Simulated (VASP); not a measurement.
# SiO2 (P1) in VASP: further runs

Runs on SiO2. Level: PBE. Tasks: single point.

Program: VASP 6.6.1. These are calculated values, not measurements. Logs are shortened: lines on timing, memory, paths and dates and some standing lists are left out, and cuts for length are marked.

## (1) The cell of the first run

The typed cell holds 9 atoms: a = 5.022 Å, b = 5.022 Å, c = 5.510 Å, α = 90.00°, β = 90.00°, γ = 120.00°.

## (2) Single point, PBE (atoms displaced along several vibrational modes)

Input file INCAR:

```
PREC     = Accurate       # precision mode
ENCUT    = 600            # plane-wave cutoff, eV
EDIFF    = 1E-6           # SCF threshold, eV
ISMEAR   = 0              # smearing method
SIGMA    = 0.05           # smearing width, eV
LREAL    = False          # projectors in reciprocal space
LASPH    = True           # aspherical terms in the spheres
NELM     = 120            # most SCF steps
ALGO     = Normal         # electronic algorithm
ISIF     = 2              # what is computed and relaxed
LWAVE    = False          # write WAVECAR
LCHARG   = False          # write CHGCAR
GGA      = PE             # functional
NBANDS   = 34             # bands
GGA_COMPAT= False
```

Input file KPOINTS:

```
regular mesh
0
Gamma
  6 6 4
```

Input file POSCAR:

```
SiO2
1.0
    5.0216032327      0.0000000000      0.0000000000
   -2.5108016163      4.3488359672      0.0000000000
    0.0000000000      0.0000000000      5.5097042161
Si O
3 6
Direct
    0.4678315901     -0.0134392452      0.3362290739
   -0.0023189957      0.4859892842      0.6781569524
    0.5374327433      0.5263124938     -0.0143860263
    0.4124932653      0.2323997425      0.1731376647
    0.7040818620      0.1539532820      0.5774860070
    0.8575662601      0.6187823368      0.8655320398
    0.2732476749      0.4586437914      0.7927741406
    0.1205603980      0.7087416126      0.4291020704
    0.6268802284      0.8294759700      0.1619680774
```

Potentials or basis: VASP PAW PBE potentials, release 64 (Si, O).

Launch:

```bash
> cat potpaw_PBE.64/Si/POTCAR potpaw_PBE.64/O/POTCAR > POTCAR
> mpirun -np 1 vasp_std > vasp.out
```

OUTCAR:

```text
PREC = Accurate
   ENCUT = 600
   EDIFF = 1E-6
   ISMEAR = 0
   LREAL = False
   LASPH = True
   NELM = 120
   ISIF = 2
   GGA = PE

 ion  position               nearest neighbor table
   1  0.468  0.987  0.336-   4 1.66   9 1.68   8 1.68   5 1.70   2 3.08
   2  0.998  0.486  0.678-   6 1.57   7 1.59   5 1.67   8 1.68   3 2.95   1 3.08   3 3.12
   3  0.537  0.526  0.986-   6 1.58   7 1.60   4 1.65   9 1.67   2 2.95   2 3.12
   4  0.412  0.232  0.173-   3 1.65   1 1.66
   5  0.704  0.154  0.577-   2 1.67   1 1.70
   6  0.858  0.619  0.866-   2 1.57   3 1.58
   7  0.273  0.459  0.793-   2 1.59   3 1.60
   8  0.121  0.709  0.429-   1 1.68   2 1.68
   9  0.627  0.829  0.162-   3 1.67   1 1.68

  LATTYP: Found a hexagonal cell.
 ALAT       =     5.0216032327
 C/A-ratio  =     1.0972002288

  Lattice vectors:

 A1 = (   5.0216032327,   0.0000000000,   0.0000000000)
 A2 = (  -2.5108016163,   4.3488359672,   0.0000000000)
 A3 = (   0.0000000000,   0.0000000000,   5.5097042161)

Analysis of symmetry for initial positions (statically):
=====================================================================
 Subroutine PRICEL returns:
 Original cell was already a primitive cell.

 Routine SETGRP: Setting up the symmetry group for a
 hexagonal supercell.

 Subroutine GETGRP returns: Found  1 space group operations
 (whereof  1 operations were pure point group operations)
 out of a pool of 24 trial point group operations.

The static configuration has the point symmetry C_1 .

Analysis of symmetry for dynamics (positions and initial velocities):
=====================================================================
 Subroutine PRICEL returns:
 Original cell was already a primitive cell.

 Routine SETGRP: Setting up the symmetry group for a
 hexagonal supercell.

 Subroutine GETGRP returns: Found  1 space group operations
 (whereof  1 operations were pure point group operations)
 out of a pool of 24 trial point group operations.

The dynamic configuration has the point symmetry C_1 .

 Subroutine INISYM returns: Found  1 space group operations
 (whereof  1 operations are pure point group operations),
 and found     1 'primitive' translations

----------------------------------------------------------------------------------------

                                     Primitive cell

  volume of cell :     120.3216

  direct lattice vectors                    reciprocal lattice vectors
     5.021603233  0.000000000  0.000000000     0.199139588  0.114973295  0.000000000
    -2.510801616  4.348835967  0.000000000     0.000000000  0.229946590  0.000000000
     0.000000000  0.000000000  5.509704216     0.000000000  0.000000000  0.181497946

  length of vectors
     5.021603233  5.021603233  5.509704216     0.229946590  0.229946590  0.181497946

  position of ions in fractional coordinates (direct lattice)
     0.467831590  0.986560755  0.336229074
     0.997681004  0.485989284  0.678156952
     0.537432743  0.526312494  0.985613974
     0.412493265  0.232399743  0.173137665
     0.704081862  0.153953282  0.577486007
     0.857566260  0.618782337  0.865532040
     0.273247675  0.458643791  0.792774141
     0.120560398  0.708741613  0.429102070
     0.626880228  0.829475970  0.161968077

  ion indices of the primitive-cell ions
   primitive index   ion index
                 1           1
                 2           2
                 3           3
                 4           4
                 5           5
                 6           6
                 7           7
                 8           8
                 9           9

----------------------------------------------------------------------------------------

 KPOINTS: regular mesh

Automatic generation of k-mesh.
 Grid dimensions read from file:
 generate k-points for:    6    6    4

 Generating k-lattice:

  Cartesian coordinates                     Fractional coordinates (reciprocal lattice)
     0.033189931  0.019162216  0.000000000     0.166666667 -0.000000000  0.000000000
     0.000000000  0.038324432  0.000000000     0.000000000  0.166666667  0.000000000
     0.000000000  0.000000000  0.045374487     0.000000000  0.000000000  0.250000000

  Length of vectors
     0.038324432  0.038324432  0.045374487

  Shift w.r.t. Gamma in fractional coordinates (k-lattice)
     0.000000000  0.000000000  0.000000000

 Subroutine IBZKPT returns following result:
 ===========================================

 Found     76 irreducible k-points:

 Following reciprocal coordinates:
            Coordinates               Weight
  0.000000  0.000000  0.000000      1.000000
  0.166667  0.000000  0.000000      2.000000
  0.000000  0.166667  0.000000      2.000000
 -0.166667  0.166667  0.000000      2.000000
  0.333333  0.000000  0.000000      2.000000
  0.000000  0.333333  0.000000      2.000000
[... 16 lines left out ...]
  0.000000  0.166667  0.250000      2.000000
 -0.166667  0.166667  0.250000      2.000000
 [... further k-points ...]
   k-points           NKPTS =     76   k-points in BZ     NKDIM =     76   number of bands    NBANDS=     34
   number of dos      NEDOS =    301   number of ions     NIONS =      9
   total plane-waves  NPLWV =  76800
   dimension x,y,z NGX =    40 NGY =   40 NGZ =   48
   dimension x,y,z NGXF=    80 NGYF=   80 NGZF=   96
   ions per type =               3   6
   NGX,Y,Z   is equivalent  to a cutoff of  13.24, 13.24, 14.48 a.u.
   NGXF,Y,Z  is equivalent  to a cutoff of  26.48, 26.48, 28.97 a.u.
 SYSTEM =  unknown system
   PREC   = accura    normal or accurate (medium, high low for compatibility)
   ISTART =      0    job   : 0-new  1-cont  2-samecut
   ICHARG =      2    charge: 1-file 2-atom 10-const
   ISPIN  =      1    spin polarized calculation?
   LNONCOLLINEAR =      F non collinear calculations
   LSORBIT =      F    spin-orbit coupling
   LASPH  =      T    aspherical Exc in radial PAW
   ENCUT  =  600.0 eV  44.10 Ry    6.64 a.u.  10.03 10.03 11.00*2*pi/ulx,y,z
   NELM   =    120;   NELMIN=  2; NELMDL= -5     # of ELM steps
   EDIFF  = 0.1E-05   stopping-criterion for ELM
   LREAL  =      F    real-space projection
   EDIFFG = 0.1E-04   stopping-criterion for IOM
   NSW    =      0    number of steps for IOM
   IBRION =     -1    ionic relax: 0-MD 1-quasi-New 2-CG
   NFREE  =      0    steps in history (QN), initial steepest desc. (CG)
   ISIF   =      2    stress and relaxation
   ISYM   =      2    0-nonsym 1-usesym 2-fastsym
   POTIM  = 0.5000    time-step for ionic-motion
   TEBEG  =    0.0;   TEEND  =   0.0 temperature during run
   PSTRESS=    0.0 pullay stress
   NELECT =      48.0000    total number of electrons
   NUPDOWN=      -1.0000    fix difference up-down
   EMIN   =  10.00;   EMAX   =-10.00  energy-range for DOS
   EFERMI =   0.00;   METHOD = LEGACY
   ISMEAR =     0;   SIGMA  =   0.05  broadening in eV -4-tet -1-fermi 0-gaus
   EFERMI_NEDOS =   21; number of points for ismear=-14 and -15
   IALGO  =     38    algorithm
   IMIX   =      4    mixing-type and parameters
     AMIX     =   0.40;   BMIX     =  1.00
     AMIX_MAG =   1.60;   BMIX_MAG =  1.00
  volume/ion in A,a.u.               =      13.37        90.22
  Fermi-wavevector in a.u.,A,eV,Ry     =   1.205149  2.277401 19.760879  1.452384
  Thomas-Fermi vector in A             =   2.340853
   LORBIT       =      0    0 simple, 1 ext, 2 COOP (PROOUT), +10 PAW based schemes
   GGA     = PE    functional components
   LHFCALC =     F    Hartree Fock is set to
   AEXX    =    0.0000 exact exchange contribution
   IVDW    =     0    specifies the selected vdW correction
   LEPSILON=     F    determine dielectric tensor
   LRPA    =     F    only Hartree local field effects (RPA)
 non-spin polarized calculation
 Gauss-broadening in eV      SIGMA  =   0.05
  energy-cutoff  :      600.00
  volume of cell :      120.32
 maximum number of plane-waves:      4044
   NGX = 21   NGY = 21   NGZ = 23

 number of electron      48.0000000 magnetization

 Free energy of the ion-electron system (eV)
  ---------------------------------------------------
  ext. energy  EPLUGINS =         0.00000000
  ---------------------------------------------------
  free energy    TOTEN  =       -70.59676851 eV

  energy without entropy =      -70.59676851  energy(sigma->0) =      -70.59676851

 E-fermi :   1.1395     XC(G=0):  -8.9373

 val. band max:        0.9238383148   @ k =   0.5000  -0.0000   0.0000
 cond. band min:       6.0567489165   @ k =   0.0000   0.0000   0.0000
 fundamental gap:      5.1329106017
 Fermi energy:         1.1394539752

 k-point     1 :       0.0000    0.0000    0.0000
  band No.  band energies     occupation
      1     -18.7706      2.00000
      2     -17.2550      2.00000
      3     -17.1632      2.00000
      4     -16.7268      2.00000
      5     -16.0966      2.00000
      6     -16.0093      2.00000
[... 26 lines left out ...]
     33      12.7744      0.00000
     34      12.8934      0.00000

 k-point     2 :       0.1667    0.0000    0.0000
  band No.  band energies     occupation
      1     -18.6914      2.00000
      2     -17.4092      2.00000
      3     -17.1464      2.00000
      4     -16.6577      2.00000
      5     -16.1466      2.00000
      6     -16.0089      2.00000
[... 26 lines left out ...]
     33      12.5199      0.00000
     34      12.6200      0.00000

 k-point     3 :       0.0000    0.1667    0.0000
  band No.  band energies     occupation
      1     -18.7357      2.00000
      2     -17.2600      2.00000
      3     -17.1557      2.00000
      4     -16.7200      2.00000
      5     -16.1694      2.00000
      6     -16.0174      2.00000
[... 26 lines left out ...]
     33      12.4843      0.00000
     34      12.8794      0.00000
[... 704 lines left out ...]
 k-point    23 :       0.0000    0.1667    0.2500
  band No.  band energies     occupation
      1     -18.6893      2.00000
      2     -17.3693      2.00000
      3     -17.2561      2.00000
      4     -16.5587      2.00000
      5     -16.1632      2.00000
      6     -16.0091      2.00000
[... 26 lines left out ...]
     33      12.0942      0.00000
     34      12.6080      0.00000

 k-point    24 :      -0.1667    0.1667    0.2500
  band No.  band energies     occupation
      1     -18.6376      2.00000
      2     -17.5262      2.00000
      3     -17.2273      2.00000
      4     -16.5314      2.00000
      5     -16.0970      2.00000
      6     -16.0254      2.00000
[... 26 lines left out ...]
     33      12.1755      0.00000
     34      12.7041      0.00000

 [... further k-points ...]

------------------------ aborting loop because EDIFF is reached ----------------------------------------

  FORCE on cell =-STRESS in cart. coord.  units (eV):
  Direction    XX          YY          ZZ          XY          YZ          ZX
  --------------------------------------------------------------------------------------
  -------------------------------------------------------------------------------------
  Total        1.8023904     -5.2931958     -3.1150921     -1.7219065      0.0393598     -2.7259966
  in kB       24.0002488    -70.4830739    -41.4799065    -22.9285417      0.5241072    -36.2987927
  external PRESSURE =     -29.3209106 kB  Pullay stress =       0.0000000 kB

 VOLUME and BASIS-vectors are now :
 -----------------------------------------------------------------------------
  energy-cutoff  :      600.00
  volume of cell :      120.32
      direct lattice vectors                 reciprocal lattice vectors
     5.021603233  0.000000000  0.000000000     0.199139588  0.114973295  0.000000000
    -2.510801616  4.348835967  0.000000000     0.000000000  0.229946590  0.000000000
     0.000000000  0.000000000  5.509704216     0.000000000  0.000000000  0.181497946

 POSITION                                       TOTAL-FORCE (eV/Angst)
 -----------------------------------------------------------------------------------
     -0.12779      4.29039      1.85252         0.531192     -0.211614     -0.114643
      3.78974      2.11349      3.73644        -0.410493     -0.812096     -3.658056
      1.37731      2.28885      5.43044        -0.931306      0.564362      3.340392
      1.48787      1.01067      0.95394         0.675958     -0.479153      0.171744
      3.14907      0.66952      3.18178        -0.272629     -0.114280     -0.850473
      2.75272      2.69098      4.76883         0.315977      0.736972      0.333718
      0.22058      1.99457      4.36795         0.329691     -0.447796     -0.166469
     -1.17410      3.08220      2.36423         1.022423      0.642042      0.794365
      1.06529      3.60725      0.89240        -1.260815      0.121563      0.149423
 -----------------------------------------------------------------------------------
    total drift:                               -0.000104      0.000702     -0.000008

  FREE ENERGIE OF THE ION-ELECTRON SYSTEM (eV)
  ---------------------------------------------------
  free  energy   TOTEN  =       -70.5967685115 eV

  energy  without entropy=      -70.5967685115  energy(sigma->0) =      -70.59676851
```

Wall time 7.9 min (1 thread of Oxide Virtual Turin-like, shared host); peak memory 0.39 GiB.

What came out:

```yaml
Free_energy: -70.5968 eV
Pressure: -2.9 GPa
Largest_force: 3.770 eV/Å
Band_gap_on_the_k_mesh: 5.13 eV (least direct gap 5.41 eV)
```

Forces in eV/Å, atoms in the order of the input:
```
Si   0.531 -0.212 -0.115
Si  -0.410 -0.812 -3.658
Si  -0.931  0.564  3.340
O    0.676 -0.479  0.172
O   -0.273 -0.114 -0.850
O    0.316  0.737  0.334
O    0.330 -0.448 -0.166
O    1.022  0.642  0.794
O   -1.261  0.122  0.149
```

Caveat: the cell differs from its parent crystal (atoms displaced along several vibrational modes); the stress differs along the axes, from -7 to 2 GPa; forces of over 1 eV/Å act on the atoms, so gaps and moduli don't describe the material at rest. A k mesh can miss the band edges.

## (3) Single point, PBE (atoms displaced along several vibrational modes)

Input file INCAR:

```
SYSTEM = SiO2
PREC = Accurate
ENCUT = 600
EDIFF = 1E-6
ISMEAR = 0
SIGMA = 0.05
LREAL = .FALSE.
LASPH = .TRUE.
NELM = 120
ALGO = Normal
ISIF = 2
LWAVE = .FALSE.
LCHARG = .FALSE.
GGA = PE
NBANDS = 34
GGA_COMPAT = .FALSE.
```

Input file KPOINTS:

```
regular mesh
0
G
  6 6 4
  0 0 0
```

Input file POSCAR:

```
SiO2
1.0
    5.0216032327      0.0000000000      0.0000000000
   -2.5108016163      4.3488359672      0.0000000000
    0.0000000000      0.0000000000      5.5097042161
Si O
3 6
Direct
    0.4702727746     -0.0137992586      0.3373093917
   -0.0082341774      0.4818445025      0.6604068457
    0.5360891595      0.5305240783      0.0022837626
    0.4148111777      0.2235647697      0.1731422576
    0.6958452306      0.1503056969      0.5740276867
    0.8650715603      0.6256892955      0.8689857672
    0.2727740142      0.4516353915      0.7891240303
    0.1318890030      0.7170464543      0.4295301152
    0.6228955918      0.8342698357      0.1651901429
```

Potentials or basis: VASP PAW PBE potentials, release 64 (Si, O).

Launch:

```bash
> cat potpaw_PBE.64/Si/POTCAR potpaw_PBE.64/O/POTCAR > POTCAR
> mpirun -np 1 vasp_std > vasp.out
```

Run time: 7.7 min. Hardware: 1 thread of Oxide Virtual Turin-like, shared host; peak memory 0.4 GiB.

Results (log left out):

```
Free energy            : -70.9614 eV
Pressure               : -3.9 GPa
Largest force          : 0.923 eV/Å
Band gap on the k mesh : 5.35 eV (least direct gap 5.47 eV)
```

Forces on the atoms (eV/Å):
```
Si   0.019  0.158 -0.054
Si   0.091  0.013  0.918
Si   0.121 -0.160 -0.680
O    0.000  0.540  0.013
O    0.248  0.388 -0.494
O   -0.183 -0.514 -0.259
O   -0.106 -0.007  0.249
O    0.109 -0.148  0.301
O   -0.299 -0.271  0.007
```

Stress tensor (GPa, compression positive):
```
-3.93 -2.33 -3.39
-2.33 -3.47 -0.47
-3.39 -0.47 -4.28
```

Levels at points of the mesh, in eV from the valence-band top:
```csv
k point,band 22,band 23,band 24,band 25,band 26,band 27
"(0.00, 0.00, 0.00)",-0.79,-0.48,-0.12,5.35,8.78,8.87
"(0.50, 0.00, 0.00)",-0.89,-0.30,0.00,7.51,8.26,9.17
"(0.00, 0.50, 0.00)",-0.83,-0.36,-0.02,7.47,8.44,9.08
"(0.50, 0.50, 0.00)",-0.74,-0.41,-0.34,7.34,8.27,8.97
"(0.00, 0.00, 0.50)",-0.51,-0.25,-0.01,7.09,7.37,8.79
"(0.50, 0.00, 0.50)",-0.72,-0.58,-0.30,8.01,8.41,9.11
"(0.00, 0.50, 0.50)",-0.74,-0.65,-0.15,7.87,8.61,9.01
"(0.50, 0.50, 0.50)",-0.81,-0.61,-0.38,7.67,8.59,9.17
```

Caveat: the cell differs from its parent crystal (atoms displaced along several vibrational modes); the cell stands under tension.
